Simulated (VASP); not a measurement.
# AlO2 (Cmcm) in VASP: notebook

AlO2 is run at these levels: PBEsol; tasks: single point.

Program: VASP 6.6.1. These are calculated values, not measurements. Logs are shortened: lines on timing, memory, paths and dates and some standing lists are left out, and cuts for length are marked.

## (1) The cell of the first run

It takes space group Cmcm (No. 63, orthorhombic). The conventional cell has a = 2.791 Å, b = 9.338 Å, c = 3.499 Å, α = 90.00°, β = 90.00°, γ = 90.00°. Al (site symmetry m2m) has 6 O at 1.79 to 1.90 Å within 2.4 Å. Within 2.4 Å of O (site symmetry m2m) lie 2 O at 1.81 Å and 2 Al at 1.88 Å. Within 2.6 Å of O (site symmetry m2m) lie 4 Al at 1.79 to 1.90 Å and 7 O at 2.42 to 2.56 Å.

## (2) Single point, PBEsol

Contents of INCAR:

```
ALGO = Normal ; EDIFF = 1E-7
ENCUT = 520 ; GGA = PS
ISIF = 2 ; ISMEAR = -1
LASPH = T ; LCHARG = F
LREAL = F ; LWAVE = F
NBANDS = 24 ; NELM = 100
PREC = Accurate ; SIGMA = 0.05
```

Contents of KPOINTS:

```
k-points
0
Gamma
  9 9 7
```

Contents of POSCAR:

```
AlO2
1.0
    1.3955964332     -4.6688287106      0.0000000000
    1.3955964332      4.6688287106      0.0000000000
    0.0000000000      0.0000000000      3.4985041258
Al O
2 4
Direct
    0.6602307385      0.3397692615      0.7500000000
    0.3397692615      0.6602307385      0.2500000000
    0.0245859003      0.9754140997      0.7500000000
    0.9754140997      0.0245859003      0.2500000000
    0.2987117781      0.7012882219      0.7500000000
    0.7012882219      0.2987117781      0.2500000000
```

Potentials or basis: VASP PAW PBE potentials, release 64 (Al, O).

Run with:

```sh
cat potpaw_PBE.64/Al/POTCAR potpaw_PBE.64/O/POTCAR > POTCAR
mpirun -np 1 vasp_std > vasp.out
```

OUTCAR:

```text
EDIFF = 1E-7
   ENCUT = 520
   GGA = PS
   ISIF = 2
   ISMEAR = -1
   LASPH = T
   LREAL = F
   NELM = 100
   PREC = Accurate

 ion  position               nearest neighbor table
   1  0.660  0.340  0.750-   6 1.79   6 1.79   3 1.88   3 1.88   5 1.90   5 1.90   2 2.80   2 2.80
                             2 2.80   2 2.80
   2  0.340  0.660  0.250-   5 1.79   5 1.79   4 1.88   4 1.88   6 1.90   6 1.90   1 2.80   1 2.80
                             1 2.80   1 2.80
   3  0.025  0.975  0.750-   4 1.81   4 1.81   1 1.88   1 1.88
   4  0.975  0.025  0.250-   3 1.81   3 1.81   2 1.88   2 1.88
   5  0.299  0.701  0.750-   2 1.79   2 1.79   1 1.90   1 1.90
   6  0.701  0.299  0.250-   1 1.79   1 1.79   2 1.90   2 1.90

  LATTYP: Found a base centered orthorhombic cell.
 ALAT       =     2.7911928664
 B/A-ratio  =     3.3454002887
 C/A-ratio  =     1.2534082356

  Lattice vectors:

 A1 = (   1.3955964332,  -4.6688287106,   0.0000000000)
 A2 = (   1.3955964332,   4.6688287106,   0.0000000000)
 A3 = (   0.0000000000,   0.0000000000,   3.4985041258)

Analysis of symmetry for initial positions (statically):
=====================================================================
 Subroutine PRICEL returns:
 Original cell was already a primitive cell.

 Routine SETGRP: Setting up the symmetry group for a
 base centered orthorhombic supercell.

 Subroutine GETGRP returns: Found  8 space group operations
 (whereof  4 operations were pure point group operations)
 out of a pool of  8 trial point group operations.

The static configuration has the point symmetry C_2h.
 The point group associated with its full space group is D_2h.

Analysis of symmetry for dynamics (positions and initial velocities):
=====================================================================
 Subroutine PRICEL returns:
 Original cell was already a primitive cell.

 Routine SETGRP: Setting up the symmetry group for a
 base centered orthorhombic supercell.

 Subroutine GETGRP returns: Found  8 space group operations
 (whereof  4 operations were pure point group operations)
 out of a pool of  8 trial point group operations.

The dynamic configuration has the point symmetry C_2h.
 The point group associated with its full space group is D_2h.

 Subroutine INISYM returns: Found  8 space group operations
 (whereof  4 operations are pure point group operations),
 and found     1 'primitive' translations

----------------------------------------------------------------------------------------

                                     Primitive cell

  volume of cell :      45.5911

  direct lattice vectors                    reciprocal lattice vectors
     1.395596433 -4.668828711  0.000000000     0.358269761 -0.107093241  0.000000000
     1.395596433  4.668828711  0.000000000     0.358269761  0.107093241  0.000000000
     0.000000000  0.000000000  3.498504126     0.000000000  0.000000000  0.285836450

  length of vectors
     4.872950947  4.872950947  3.498504126     0.373933395  0.373933395  0.285836450

  position of ions in fractional coordinates (direct lattice)
     0.660230738  0.339769262  0.750000000
     0.339769262  0.660230738  0.250000000
     0.024585900  0.975414100  0.750000000
     0.975414100  0.024585900  0.250000000
     0.298711778  0.701288222  0.750000000
     0.701288222  0.298711778  0.250000000

  ion indices of the primitive-cell ions
   primitive index   ion index
                 1           1
                 2           2
                 3           3
                 4           4
                 5           5
                 6           6

----------------------------------------------------------------------------------------

 KPOINTS: k-points

Automatic generation of k-mesh.
 Grid dimensions read from file:
 generate k-points for:    9    9    7

 Generating k-lattice:

  Cartesian coordinates                     Fractional coordinates (reciprocal lattice)
     0.039807751 -0.011899249  0.000000000     0.111111111  0.000000000  0.000000000
[... 59 lines left out ...]
      2     -11.2990      2.00000
      3      -9.8016      2.00000
      4      -8.0939      2.00000
      5       0.1542      2.00000
      6       0.3125      2.00000
[... 16 lines left out ...]
     23      21.6496      0.00000
     24      21.9462      0.00000

 k-point     5 :       0.4444    0.0000    0.0000
  band No.  band energies     occupation
      1     -12.8223      2.00000
      2     -10.8782      2.00000
      3     -10.3000      2.00000
      4      -7.9718      2.00000
      5      -0.2503      2.00000
      6       0.4013      2.00000
[... 16 lines left out ...]
     23      20.7429      0.00000
     24      22.4194      0.00000

 k-point     6 :       0.1111    0.1111    0.0000
  band No.  band energies     occupation
      1     -13.6264      2.00000
      2     -11.4788      2.00000
      3      -9.5019      2.00000
      4      -8.2985      2.00000
      5      -0.2493      2.00000
      6       0.6210      2.00000
[... 16 lines left out ...]
     23      21.1692      0.00000
     24      21.4489      0.00000
[... 379 lines left out ...]
 k-point    21 :       0.4444    0.3333    0.0000
  band No.  band energies     occupation
      1     -13.2037      2.00000
      2     -12.1873      2.00000
      3      -9.4590      2.00000
      4      -8.1576      2.00000
      5       0.0876      2.00000
      6       1.1758      2.00000
[... 16 lines left out ...]
     23      21.7283      0.00000
     24      22.4834      0.00000

 k-point    22 :      -0.4444    0.3333    0.0000
  band No.  band energies     occupation
      1     -13.4989      2.00000
      2     -12.4429      2.00000
      3      -9.2860      2.00000
      4      -8.2828      2.00000
      5      -0.1535      2.00000
      6       0.8569      2.00000
[... 16 lines left out ...]
     23      22.0344      0.00000
     24      23.0085      0.00000

 k-point    23 :      -0.3333    0.3333    0.0000
  band No.  band energies     occupation
      1     -13.6935      2.00000
      2     -12.4055      2.00000
      3      -9.2519      2.00000
      4      -8.3479      2.00000
      5      -0.3192      2.00000
      6       0.8559      2.00000
[... 16 lines left out ...]
     23      22.0896      0.00000
     24      23.2934      0.00000

 k-point    24 :       0.4444    0.4444    0.0000
  band No.  band energies     occupation
      1     -13.3882      2.00000
      2     -12.5925      2.00000
      3      -9.2749      2.00000
      4      -8.2670      2.00000
      5      -0.0660      2.00000
      6       0.7396      2.00000
[... 16 lines left out ...]
     23      22.3400      0.00000
     24      22.9433      0.00000

 [... further k-points ...]

------------------------ aborting loop because EDIFF is reached ----------------------------------------

  FORCE on cell =-STRESS in cart. coord.  units (eV):
  Direction    XX          YY          ZZ          XY          YZ          ZX
  --------------------------------------------------------------------------------------
  -------------------------------------------------------------------------------------
  Total        8.6568077      8.5870527      8.6790379      0.0000000      0.0000000      0.0000000
  in kB      304.2202907    301.7689367    305.0015094      0.0000000      0.0000000      0.0000000
  external PRESSURE =     303.6635789 kB  Pullay stress =       0.0000000 kB

 VOLUME and BASIS-vectors are now :
 -----------------------------------------------------------------------------
  energy-cutoff  :      520.00
  volume of cell :       45.59
      direct lattice vectors                 reciprocal lattice vectors
     1.395596433 -4.668828711  0.000000000     0.358269761 -0.107093241  0.000000000
     1.395596433  4.668828711  0.000000000     0.358269761  0.107093241  0.000000000
     0.000000000  0.000000000  3.498504126     0.000000000  0.000000000  0.285836450

 POSITION                                       TOTAL-FORCE (eV/Angst)
 -----------------------------------------------------------------------------------
      1.39560     -1.49618      2.62388         0.000000      0.028785      0.000000
      1.39560      1.49618      0.87463         0.000000     -0.028785      0.000000
      1.39560      4.43925      2.62388         0.000000      0.012688      0.000000
      1.39560     -4.43925      0.87463         0.000000     -0.012688      0.000000
      1.39560      1.87956      2.62388         0.000000     -0.004992     -0.000000
      1.39560     -1.87956      0.87463         0.000000      0.004992     -0.000000
 -----------------------------------------------------------------------------------
    total drift:                                0.000000     -0.000000      0.000000

  FREE ENERGIE OF THE ION-ELECTRON SYSTEM (eV)
  ---------------------------------------------------
  free  energy   TOTEN  =       -42.0284151923 eV

  energy  without entropy=      -42.0284141934  energy(sigma->0) =      -42.02841469
```

Wall time 65 s (1 thread of Intel Xeon 6975P-C (Granite Rapids), shared host); peak memory 0.22 GiB.

What came out:

| Property | Result |
| --- | --- |
| Free energy | -42.0284 eV |
| Pressure | 30.4 GPa |
| Largest force | 0.029 eV/Å |
| Band gap on the k mesh | 1.19 eV (least direct gap 1.24 eV) |

Forces on the atoms (eV/Å):
```
Al   0.000  0.029  0.000
Al   0.000 -0.029  0.000
O    0.000  0.013  0.000
O    0.000 -0.013  0.000
O    0.000 -0.005  0.000
O    0.000  0.005  0.000
```

Stress tensor (GPa, compression positive):
```
30.42  0.00  0.00
 0.00 30.18  0.00
 0.00  0.00 30.50
```

Levels at points of the mesh, in eV from the valence-band top:
| k point | band 13 | band 14 | band 15 | band 16 | band 17 | band 18 |
| --- | --- | --- | --- | --- | --- | --- |
| (0.00, 0.00, 0.00) | -0.66 | -0.52 | -0.06 | 3.27 | 6.89 | 10.00 |

Caveat: the cell stands under pressure; the PAW data sets were made with another functional, which shifts forces and pressure a little. A k mesh can miss the band edges.

## (3) Single point, PBEsol

This run uses another cell than the first one, of 7.87 Å³/atom.

Contents of INCAR:

```
PREC = Accurate
ENCUT = 520
EDIFF = 1E-6
ISMEAR = -1
SIGMA = 0.05
LREAL = False
LASPH = True
NELM = 80
ALGO = Normal
ISIF = 2
LWAVE = False
LCHARG = True
GGA = PS
LELF = True
LVHAR = True
NBANDS = 24
```

Contents of KPOINTS:

```
Automatic mesh
0
Gamma
  9 9 7
```

Contents of POSCAR:

```
AlO2
1.0
    1.4128453930     -4.7386969456      0.0000000000
    1.4128453930      4.7386969456      0.0000000000
    0.0000000000      0.0000000000      3.5251211438
Al O
2 4
Direct
    0.6605845957      0.3394154043      0.7500000000
    0.3394154043      0.6605845957      0.2500000000
    0.0255896745      0.9744103255      0.7500000000
    0.9744103255      0.0255896745      0.2500000000
    0.2977425281      0.7022574719      0.7500000000
    0.7022574719      0.2977425281      0.2500000000
```

Potentials or basis: VASP PAW PBE potentials, release 64 (Al, O).

Run with:

```sh
cat potpaw_PBE.64/Al/POTCAR potpaw_PBE.64/O/POTCAR > POTCAR
mpirun -np 1 vasp_std > vasp.out
```

It took 62 s on 1 thread of Intel Xeon 6975P-C (Granite Rapids), shared host; peak memory 0.24 GiB.

It converged, with:

```
Free energy            : -42.2838 eV
Pressure               : 20.2 GPa
Largest force          : 0.026 eV/Å
Band gap on the k mesh : 1.14 eV (least direct gap 1.19 eV)
```

Forces in eV/Å, atoms in the order of the input:
```
Al   0.000  0.026  0.000
Al   0.000 -0.026  0.000
O    0.000  0.010  0.000
O    0.000 -0.010  0.000
O    0.000 -0.005  0.000
O    0.000  0.005  0.000
```

Stress tensor (GPa, compression positive):
```
20.29  0.00  0.00
 0.00 20.03  0.00
 0.00  0.00 20.35
```

Levels at points of the mesh, in eV from the valence-band top:
| k point | band 13 | band 14 | band 15 | band 16 | band 17 | band 18 |
| --- | --- | --- | --- | --- | --- | --- |
| (0.00, 0.00, 0.00) | -0.67 | -0.56 | -0.10 | 3.07 | 6.52 | 9.68 |

Caveat: the cell stands under pressure; the PAW data sets were made with another functional, which shifts forces and pressure a little. A k mesh can miss the band edges.

## (4) Single point, PBEsol

This run uses another cell than the first one, of 8.19 Å³/atom.

Contents of INCAR:

```
SYSTEM = AlO2
  PREC = Accurate
  ENCUT = 520
  EDIFF = 1E-6
  ISMEAR = -1
  SIGMA = 0.05
  LREAL = .False.
  LASPH = .True.
  NELM = 60
  ALGO = Normal
  ISIF = 2
  LWAVE = .False.
  LCHARG = .False.
  GGA = PS
  NBANDS = 24
```

Contents of KPOINTS:

```
regular mesh
0
Gamma
  9 9 7
  0 0 0
```

Contents of POSCAR:

```
AlO2
1.0
    1.4326936332     -4.8213280788      0.0000000000
    1.4326936332      4.8213280788      0.0000000000
    0.0000000000      0.0000000000      3.5555683570
Al O
2 4
Direct
    0.6610529417      0.3389470583      0.7500000000
    0.3389470583      0.6610529417      0.2500000000
    0.0267970281      0.9732029719      0.7500000000
    0.9732029719      0.0267970281      0.2500000000
    0.2965761276      0.7034238724      0.7500000000
    0.7034238724      0.2965761276      0.2500000000
```

Run with:

```sh
cat potpaw_PBE.64/Al/POTCAR potpaw_PBE.64/O/POTCAR > POTCAR
mpirun -np 1 vasp_std > vasp.out
```

It took 63 s on 1 thread of Intel Xeon 6975P-C (Granite Rapids), shared host; peak memory 0.24 GiB.

It converged, with:

* Free energy: -42.4667 eV
* Pressure: 10.2 GPa
* Largest force: 0.023 eV/Å
* Band gap on the k mesh: 1.07 eV (least direct gap 1.13 eV)

Forces on the atoms (eV/Å):
```
Al   0.000  0.023  0.000
Al   0.000 -0.023  0.000
O    0.000  0.008  0.000
O    0.000 -0.008  0.000
O    0.000 -0.004  0.000
O    0.000  0.004  0.000
```

Stress tensor (GPa, compression positive):
```
10.23  0.00  0.00
 0.00 10.00  0.00
 0.00  0.00 10.26
```

Levels at points of the mesh, in eV from the valence-band top:
```
           k point  band 13  band 14  band 15  band 16  band 17  band 18
(0.00, 0.00, 0.00)    -0.68    -0.60    -0.15     2.84     6.11     9.31
```

Caveat: the cell stands under pressure; the PAW data sets were made with another functional, which shifts forces and pressure a little. A k mesh can miss the band edges.

## (5) Single point, PBEsol

This run uses another cell than the first one, of 8.38 Å³/atom.

Contents of INCAR:

```
PREC     = Accurate       # precision mode
ENCUT    = 520            # plane-wave cutoff, eV
EDIFF    = 1E-6           # SCF threshold, eV
ISMEAR   = -1             # smearing method
SIGMA    = 0.05           # smearing width, eV
LREAL    = F              # projectors in reciprocal space
LASPH    = T              # aspherical terms in the spheres
NELM     = 60             # most SCF steps
ALGO     = Normal         # electronic algorithm
ISIF     = 2              # what is computed and relaxed
LWAVE    = F              # write WAVECAR
LCHARG   = T              # write CHGCAR
GGA      = PS             # functional
LELF     = T              # ELF
LVHAR    = T            
NBANDS   = 24             # bands
```

Contents of KPOINTS:

```
Automatic mesh
0
Gamma
  9 9 7
```

Contents of POSCAR:

```
AlO2
1.0
    1.4440776939     -4.8701960063      0.0000000000
    1.4440776939      4.8701960063      0.0000000000
    0.0000000000      0.0000000000      3.5728650316
Al O
2 4
Direct
    0.6613524897      0.3386475103      0.7500000000
    0.3386475103      0.6613524897      0.2500000000
    0.0275133962      0.9724866038      0.7500000000
    0.9724866038      0.0275133962      0.2500000000
    0.2958787504      0.7041212496      0.7500000000
    0.7041212496      0.2958787504      0.2500000000
```

Run with:

```sh
cat potpaw_PBE.64/Al/POTCAR potpaw_PBE.64/O/POTCAR > POTCAR
mpirun -np 1 vasp_std > vasp.out
```

Run time: 64 s. Hardware: 1 thread of Intel Xeon 6975P-C (Granite Rapids), shared host; peak memory 0.24 GiB.

Results (log left out):

| Quantity | Value |
| --- | --- |
| Free energy | -42.5222 eV |
| Pressure | 5.1 GPa |
| Largest force | 0.021 eV/Å |
| Band gap on the k mesh | 1.03 eV (least direct gap 1.09 eV) |

Forces in eV/Å, atoms in the order of the input:
```
Al   0.000  0.021  0.000
Al   0.000 -0.021  0.000
O    0.000  0.006  0.000
O    0.000 -0.006  0.000
O    0.000 -0.004  0.000
O    0.000  0.004  0.000
```

Stress tensor (GPa, compression positive):
```
5.16 0.00 0.00
0.00 4.93 0.00
0.00 0.00 5.18
```

Levels at points of the mesh, in eV from the valence-band top:
| k point | band 12 | band 13 | band 14 | band 15 | band 16 | band 17 | band 18 | band 19 |
| --- | --- | --- | --- | --- | --- | --- | --- | --- |
| (0.00, 0.00, 0.00) | -1.24 | -0.68 | -0.63 | -0.18 | 2.71 | 5.88 | 9.10 | 9.89 |

Caveat: the cell stands under pressure; the PAW data sets were made with another functional, which shifts forces and pressure a little.

## (6) Single point, PBEsol

This run uses another cell than the first one, of 8.50 Å³/atom.

Contents of INCAR:

```
SYSTEM = AlO2
ALGO = Normal
EDIFF = 1E-6
ENCUT = 520
GGA = PS
ISIF = 2
ISMEAR = -1
LASPH = .TRUE.
LCHARG = .FALSE.
LREAL = .FALSE.
LWAVE = .FALSE.
NBANDS = 24
NELM = 60
PREC = Accurate
SIGMA = 0.05
```

Contents of KPOINTS:

```
k-points
0
G
  9 9 7
  0 0 0
```

Contents of POSCAR:

```
AlO2
1.0
    1.4514076849     -4.9020973337      0.0000000000
    1.4514076849      4.9020973337      0.0000000000
    0.0000000000      0.0000000000      3.5840258153
Al O
2 4
Direct
    0.6615601193      0.3384398807      0.7500000000
    0.3384398807      0.6615601193      0.2500000000
    0.0279860715      0.9720139285      0.7500000000
    0.9720139285      0.0279860715      0.2500000000
    0.2954189260      0.7045810740      0.7500000000
    0.7045810740      0.2954189260      0.2500000000
```

Potentials or basis: VASP PAW PBE potentials, release 64 (Al, O).

Run with:

```sh
cat potpaw_PBE.64/Al/POTCAR potpaw_PBE.64/O/POTCAR > POTCAR
mpirun -np 1 vasp_std > vasp.out
```

Wall time 65 s (1 thread of Intel Xeon 6975P-C (Granite Rapids), shared host); peak memory 0.24 GiB.

It converged, with:

| Property | Result |
| --- | --- |
| Free energy | -42.5399 eV |
| Pressure | 2.1 GPa |
| Largest force | 0.020 eV/Å |
| Band gap on the k mesh | 1.00 eV (least direct gap 1.07 eV) |

Forces on the atoms (eV/Å):
```
Al   0.000  0.020  0.000
Al   0.000 -0.020  0.000
O    0.000  0.006  0.000
O    0.000 -0.006  0.000
O    0.000 -0.003  0.000
O    0.000  0.003  0.000
```

Stress tensor (GPa, compression positive):
```
2.14 0.00 0.00
0.00 1.92 0.00
0.00 0.00 2.15
```

Levels at points of the mesh, in eV from the valence-band top:
| k point | band 13 | band 14 | band 15 | band 16 | band 17 | band 18 |
| --- | --- | --- | --- | --- | --- | --- |
| (0.00, 0.00, 0.00) | -0.69 | -0.64 | -0.21 | 2.62 | 5.73 | 8.96 |

Caveat: the PAW data sets were made with another functional, which shifts forces and pressure a little.

## (7) The runs side by side

```csv
cell,gap on the mesh (eV),pressure (GPa),largest force (eV/Å)
"a = 4.873, b = 4.873, c = 3.499 Å, angles 90.0, 90.0, 146.7°, 6 atoms, atomic positions A",1.19,30.4,0.03
"a = 4.945, b = 4.945, c = 3.525 Å, angles 90.0, 90.0, 146.8°, 6 atoms, atomic positions B",1.14,20.2,0.03
"a = 5.030, b = 5.030, c = 3.556 Å, angles 90.0, 90.0, 146.9°, 6 atoms, atomic positions C",1.07,10.2,0.02
"a = 5.080, b = 5.080, c = 3.573 Å, angles 90.0, 90.0, 147.0°, 6 atoms, atomic positions D",1.03,5.1,0.02
"a = 5.112, b = 5.112, c = 3.584 Å, angles 90.0, 90.0, 147.0°, 6 atoms, atomic positions E",1.00,2.1,0.02
```

Alike in all rows: task single point; level PBEsol; potentials or basis VASP PAW PBE potentials, release 64 (Al, O); no spin polarisation; k mesh 9 × 9 × 7; cutoff (eV) 520; smearing fermi-dirac 0.05 eV.

Caveats: the PAW data sets were made with another functional, which shifts forces and pressure a little; the cell stands under pressure (at least some runs).

Total energies depend on the potentials used, so only differences within one code and one set of settings carry meaning.
